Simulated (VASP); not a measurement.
# Rh (Pm-3n) in VASP: further runs

Rh is run at these levels: r2SCAN; tasks: single point.

Everything below comes from runs of VASP 6.6.1. Logs are shortened: lines on timing, memory, paths and dates and some standing lists are left out, and cuts for length are marked.

**1. The cell of the first run**

The structure is cubic, space group Pm-3n (No. 223). The conventional cell has a = 4.845 Å, b = 4.845 Å, c = 4.845 Å, α = 90.00°, β = 90.00°, γ = 90.00°. Within 3.6 Å of Rh (site symmetry m-3) lie 12 Rh at 2.71 Å. Within 3.2 Å of Rh (site symmetry -4m2) lie 14 Rh at 2.42 to 2.97 Å.

**2. Single point, r2SCAN**

Contents of POSCAR:

```
Rh
1.0
    4.8446045380      0.0000000000      0.0000000000
    0.0000000000      4.8446045380      0.0000000000
    0.0000000000      0.0000000000      4.8446045380
Rh
8
Direct
    1.0000000000      0.0000000000      0.0000000000
    0.5000000000      0.5000000000      0.5000000000
    0.2500000000      1.0000000000      0.5000000000
    0.7500000000      0.0000000000      0.5000000000
    0.5000000000      0.2500000000      0.0000000000
    0.5000000000      0.7500000000      0.0000000000
    1.0000000000      0.5000000000      0.2500000000
    1.0000000000      0.5000000000      0.7500000000
```

Contents of INCAR.step1:

```
SYSTEM = Rh
PREC = Accurate ; ENCUT = 520
ISMEAR = -1 ; SIGMA = 0.1
LREAL = .False. ; LASPH = .True.
NELM = 60 ; NBANDS = 70
GGA = PE ; ALGO = Normal
EDIFF = 1E-4 ; LWAVE = .True.
LCHARG = .False.
```

Contents of INCAR.step2:

```
SYSTEM = Rh
PREC = Accurate ; ENCUT = 520
EDIFF = 1E-6 ; ISMEAR = -1
SIGMA = 0.1 ; LREAL = .False.
LASPH = .True. ; NELM = 60
ALGO = Normal ; ISIF = 2
LWAVE = .False. ; LCHARG = .True.
METAGGA = R2SCAN ; LMIXTAU = .True.
LELF = .True. ; LVHAR = .True.
NBANDS = 70 ; ISTART = 1
```

Contents of KPOINTS:

```
regular mesh
0
Gamma
  6 6 6
  0 0 0
```

Potentials or basis: VASP PAW PBE potentials, release 64 (Rh_pv).

Launch:

```console
$ cat potpaw_PBE.64/Rh_pv/POTCAR > POTCAR
$ cp INCAR.step1 INCAR
$ mpirun -np 1 vasp_std > vasp.out
$ cp INCAR.step2 INCAR
$ mpirun -np 1 vasp_std > vasp.out
```

OUTCAR:

```text
SYSTEM = Rh
   PREC = Accurate
   ENCUT = 520
   EDIFF = 1E-6
   ISMEAR = -1
   LREAL = .False.
   LASPH = .True.
   NELM = 60
   ISIF = 2
   METAGGA = R2SCAN
   ISTART = 1

 ion  position               nearest neighbor table
   1  0.000  0.000  0.000-   3 2.71   4 2.71   5 2.71   6 2.71   7 2.71   8 2.71   3 2.71   4 2.71
                             7 2.71   8 2.71   5 2.71   6 2.71
   2  0.500  0.500  0.500-   3 2.71   4 2.71   5 2.71   6 2.71   7 2.71   8 2.71   5 2.71   6 2.71
                             3 2.71   4 2.71   7 2.71   8 2.71
   3  0.250  0.000  0.500-   4 2.42   4 2.42   1 2.71   1 2.71   2 2.71   2 2.71   8 2.97   7 2.97
                             8 2.97   7 2.97   6 2.97   5 2.97   5 2.97   6 2.97
   4  0.750  0.000  0.500-   3 2.42   3 2.42   1 2.71   1 2.71   2 2.71   2 2.71   8 2.97   7 2.97
                             8 2.97   7 2.97   6 2.97   5 2.97   5 2.97   6 2.97
   5  0.500  0.250  0.000-   6 2.42   6 2.42   1 2.71   2 2.71   2 2.71   1 2.71   8 2.97   7 2.97
                             7 2.97   8 2.97   3 2.97   4 2.97   3 2.97   4 2.97
   6  0.500  0.750  0.000-   5 2.42   5 2.42   1 2.71   2 2.71   2 2.71   1 2.71   8 2.97   7 2.97
                             7 2.97   8 2.97   3 2.97   4 2.97   3 2.97   4 2.97
   7  0.000  0.500  0.250-   8 2.42   8 2.42   1 2.71   2 2.71   1 2.71   2 2.71   3 2.97   4 2.97
                             5 2.97   3 2.97   4 2.97   6 2.97   5 2.97   6 2.97
   8  0.000  0.500  0.750-   7 2.42   7 2.42   1 2.71   2 2.71   1 2.71   2 2.71   3 2.97   4 2.97
                             5 2.97   3 2.97   4 2.97   6 2.97   5 2.97   6 2.97

  LATTYP: Found a simple cubic cell.
 ALAT       =     4.8446045380

  Lattice vectors:

 A1 = (   4.8446045380,   0.0000000000,   0.0000000000)
 A2 = (   0.0000000000,   4.8446045380,   0.0000000000)
 A3 = (   0.0000000000,   0.0000000000,   4.8446045380)

Analysis of symmetry for initial positions (statically):
=====================================================================
 Subroutine PRICEL returns:
 Original cell was already a primitive cell.

 Routine SETGRP: Setting up the symmetry group for a
 simple cubic supercell.

 Subroutine GETGRP returns: Found 48 space group operations
 (whereof 24 operations were pure point group operations)
 out of a pool of 48 trial point group operations.

The static configuration has the point symmetry T_h .
 The point group associated with its full space group is O_h .

Analysis of symmetry for dynamics (positions and initial velocities):
=====================================================================
 Subroutine PRICEL returns:
 Original cell was already a primitive cell.

 Routine SETGRP: Setting up the symmetry group for a
 simple cubic supercell.

 Subroutine GETGRP returns: Found 48 space group operations
 (whereof 24 operations were pure point group operations)
 out of a pool of 48 trial point group operations.

The dynamic configuration has the point symmetry T_h .
 The point group associated with its full space group is O_h .

 Subroutine INISYM returns: Found 48 space group operations
 (whereof 24 operations are pure point group operations),
 and found     1 'primitive' translations

----------------------------------------------------------------------------------------

                                     Primitive cell

  volume of cell :     113.7038

  direct lattice vectors                    reciprocal lattice vectors
     4.844604538  0.000000000  0.000000000     0.206415197  0.000000000  0.000000000
     0.000000000  4.844604538  0.000000000     0.000000000  0.206415197  0.000000000
     0.000000000  0.000000000  4.844604538     0.000000000  0.000000000  0.206415197

  length of vectors
     4.844604538  4.844604538  4.844604538     0.206415197  0.206415197  0.206415197

  position of ions in fractional coordinates (direct lattice)
     0.000000000  0.000000000  0.000000000
     0.500000000  0.500000000  0.500000000
     0.250000000  0.000000000  0.500000000
     0.750000000  0.000000000  0.500000000
     0.500000000  0.250000000  0.000000000
     0.500000000  0.750000000  0.000000000
     0.000000000  0.500000000  0.250000000
     0.000000000  0.500000000  0.750000000

  ion indices of the primitive-cell ions
   primitive index   ion index
                 1           1
                 2           2
                 3           3
                 4           4
                 5           5
                 6           6
                 7           7
                 8           8

----------------------------------------------------------------------------------------

 KPOINTS: regular mesh

Automatic generation of k-mesh.
 Grid dimensions read from file:
 generate k-points for:    6    6    6

 Generating k-lattice:

  Cartesian coordinates                     Fractional coordinates (reciprocal lattice)
     0.034402533  0.000000000  0.000000000     0.166666667  0.000000000  0.000000000
     0.000000000  0.034402533  0.000000000     0.000000000  0.166666667  0.000000000
     0.000000000  0.000000000  0.034402533     0.000000000  0.000000000  0.166666667

  Length of vectors
     0.034402533  0.034402533  0.034402533

  Shift w.r.t. Gamma in fractional coordinates (k-lattice)
     0.000000000  0.000000000  0.000000000

 Subroutine IBZKPT returns following result:
 ===========================================

 Found     20 irreducible k-points:

 Following reciprocal coordinates:
            Coordinates               Weight
  0.000000  0.000000  0.000000      1.000000
  0.166667  0.000000  0.000000      6.000000
  0.333333  0.000000  0.000000      6.000000
  0.500000  0.000000  0.000000      3.000000
  0.166667  0.166667  0.000000     12.000000
  0.333333  0.166667  0.000000     24.000000
[... 12 lines left out ...]
  0.500000  0.500000  0.333333      6.000000
  0.500000  0.500000  0.500000      1.000000
   k-points           NKPTS =     20   k-points in BZ     NKDIM =     20   number of bands    NBANDS=     70
   number of dos      NEDOS =    301   number of ions     NIONS =      8
   total plane-waves  NPLWV =  46656
   dimension x,y,z NGX =    36 NGY =   36 NGZ =   36
   dimension x,y,z NGXF=    72 NGYF=   72 NGZF=   72
   ions per type =               8
   NGX,Y,Z   is equivalent  to a cutoff of  12.35, 12.35, 12.35 a.u.
   NGXF,Y,Z  is equivalent  to a cutoff of  24.71, 24.71, 24.71 a.u.
 SYSTEM =  Rh
   PREC   = accura    normal or accurate (medium, high low for compatibility)
   ISTART =      1    job   : 0-new  1-cont  2-samecut
   ICHARG =      0    charge: 1-file 2-atom 10-const
   ISPIN  =      1    spin polarized calculation?
   LNONCOLLINEAR =      F non collinear calculations
   LSORBIT =      F    spin-orbit coupling
   LASPH  =      T    aspherical Exc in radial PAW
   ENCUT  =  520.0 eV  38.22 Ry    6.18 a.u.   9.01  9.01  9.01*2*pi/ulx,y,z
   NELM   =     60;   NELMIN=  2; NELMDL=  0     # of ELM steps
   EDIFF  = 0.1E-05   stopping-criterion for ELM
   LREAL  =      F    real-space projection
   EDIFFG = 0.1E-04   stopping-criterion for IOM
   NSW    =      0    number of steps for IOM
   IBRION =     -1    ionic relax: 0-MD 1-quasi-New 2-CG
   NFREE  =      0    steps in history (QN), initial steepest desc. (CG)
   ISIF   =      2    stress and relaxation
   ISYM   =      2    0-nonsym 1-usesym 2-fastsym
   POTIM  = 0.5000    time-step for ionic-motion
   TEBEG  =    0.0;   TEEND  =   0.0 temperature during run
   PSTRESS=    0.0 pullay stress
   NELECT =     120.0000    total number of electrons
   NUPDOWN=      -1.0000    fix difference up-down
   EMIN   =  10.00;   EMAX   =-10.00  energy-range for DOS
   EFERMI =   0.00;   METHOD = LEGACY
   ISMEAR =    -1;   SIGMA  =   0.10  broadening in eV -4-tet -1-fermi 0-gaus
   EFERMI_NEDOS =   21; number of points for ismear=-14 and -15
   IALGO  =     38    algorithm
   IMIX   =      4    mixing-type and parameters
     AMIX     =   0.40;   BMIX     =  1.00
     AMIX_MAG =   1.60;   BMIX_MAG =  1.00
  volume/ion in A,a.u.               =      14.21        95.91
  Fermi-wavevector in a.u.,A,eV,Ry     =   1.666775  3.149748 37.798863  2.778138
  Thomas-Fermi vector in A             =   2.752912
   LORBIT       =      0    0 simple, 1 ext, 2 COOP (PROOUT), +10 PAW based schemes
   METAGGA = R2SCAN    functional components
   LHFCALC =     F    Hartree Fock is set to
   AEXX    =    0.0000 exact exchange contribution
   IVDW    =     0    specifies the selected vdW correction
   LEPSILON=     F    determine dielectric tensor
   LRPA    =     F    only Hartree local field effects (RPA)
 non-spin polarized calculation
  energy-cutoff  :      520.00
  volume of cell :      113.70
 maximum number of plane-waves:      3112
   NGX = 19   NGY = 19   NGZ = 19

 number of electron     120.0000059 magnetization

 Free energy of the ion-electron system (eV)
  ---------------------------------------------------
  ext. energy  EPLUGINS =         0.00000000
  ---------------------------------------------------
  free energy    TOTEN  =      -190.84398737 eV

  energy without entropy =     -190.35473674  energy(sigma->0) =     -190.59936205

 E-fermi :  11.1706     XC(G=0): -14.9259

 val. band max:       11.1606679044   @ k =   0.5000   0.3333   0.0000
 cond. band min:      11.1882403430   @ k =   0.3333   0.3333   0.0000
 fundamental gap:      0.0275724386
 Fermi energy:        11.1705701885

 k-point     1 :       0.0000    0.0000    0.0000
  band No.  band energies     occupation
      1     -37.6253      2.00000
      2     -37.6253      2.00000
      3     -37.5471      2.00000
      4     -37.0933      2.00000
      5     -37.0933      2.00000
      6     -37.0933      2.00000
[... 62 lines left out ...]
     69      16.2630      0.00000
     70      16.2630      0.00000

 k-point     2 :       0.1667    0.0000    0.0000
  band No.  band energies     occupation
      1     -37.6279      2.00000
      2     -37.5988      2.00000
      3     -37.5115      2.00000
      4     -37.0897      2.00000
      5     -37.0897      2.00000
      6     -37.0586      2.00000
[... 1306 lines left out ...]
 k-point    20 :       0.5000    0.5000    0.5000
  band No.  band energies     occupation
      1     -37.1422      2.00000
      2     -37.1422      2.00000
      3     -37.1422      2.00000
      4     -37.1422      2.00000
      5     -37.1422      2.00000
      6     -37.1422      2.00000
[... 62 lines left out ...]
     69      12.8710      0.00000
     70      12.8710      0.00000

------------------------ aborting loop because EDIFF is reached ----------------------------------------

  FORCE on cell =-STRESS in cart. coord.  units (eV):
  Direction    XX          YY          ZZ          XY          YZ          ZX
  --------------------------------------------------------------------------------------
  -------------------------------------------------------------------------------------
  Total        0.8090894      0.8090894      0.8090894      0.0000000     -0.0000000     -0.0000000
  in kB       11.4007151     11.4007151     11.4007151      0.0000000     -0.0000000     -0.0000000
  external PRESSURE =      11.4007151 kB  Pullay stress =       0.0000000 kB

 VOLUME and BASIS-vectors are now :
 -----------------------------------------------------------------------------
  energy-cutoff  :      520.00
  volume of cell :      113.70
      direct lattice vectors                 reciprocal lattice vectors
     4.844604538  0.000000000  0.000000000     0.206415197  0.000000000  0.000000000
     0.000000000  4.844604538  0.000000000     0.000000000  0.206415197  0.000000000
     0.000000000  0.000000000  4.844604538     0.000000000  0.000000000  0.206415197

 POSITION                                       TOTAL-FORCE (eV/Angst)
 -----------------------------------------------------------------------------------
      0.00000      0.00000      0.00000        -0.000000     -0.000000     -0.000000
      2.42230      2.42230      2.42230        -0.000000     -0.000000     -0.000000
      1.21115      0.00000      2.42230        -0.000000     -0.000000     -0.000000
      3.63345      0.00000      2.42230         0.000000      0.000000     -0.000000
      2.42230      1.21115      0.00000        -0.000000     -0.000000      0.000000
      2.42230      3.63345      0.00000         0.000000      0.000000      0.000000
      0.00000      2.42230      1.21115         0.000000      0.000000     -0.000000
      0.00000      2.42230      3.63345        -0.000000      0.000000      0.000000
 -----------------------------------------------------------------------------------
    total drift:                                0.000000      0.000000     -0.000000

  FREE ENERGIE OF THE ION-ELECTRON SYSTEM (eV)
  ---------------------------------------------------
  free  energy   TOTEN  =      -190.8439873713 eV

  energy  without entropy=     -190.3547367367  energy(sigma->0) =     -190.59936205
```

It took 5.8 min on 1 thread of Intel Xeon 8481C, shared host; peak memory 0.27 GiB.

What came out:

| Quantity | Value |
| --- | --- |
| Free energy | -190.8440 eV |
| Pressure | 1.1 GPa |
| Band gap on the k mesh | zero (bands 60 and 61 overlap by 0.45 eV) |

Caveat: the PAW data sets were made with another functional, which shifts forces and pressure a little.

[end of part 1 of 2]

The gap in the log of VASP goes by the Fermi energy; the results here count the filled bands.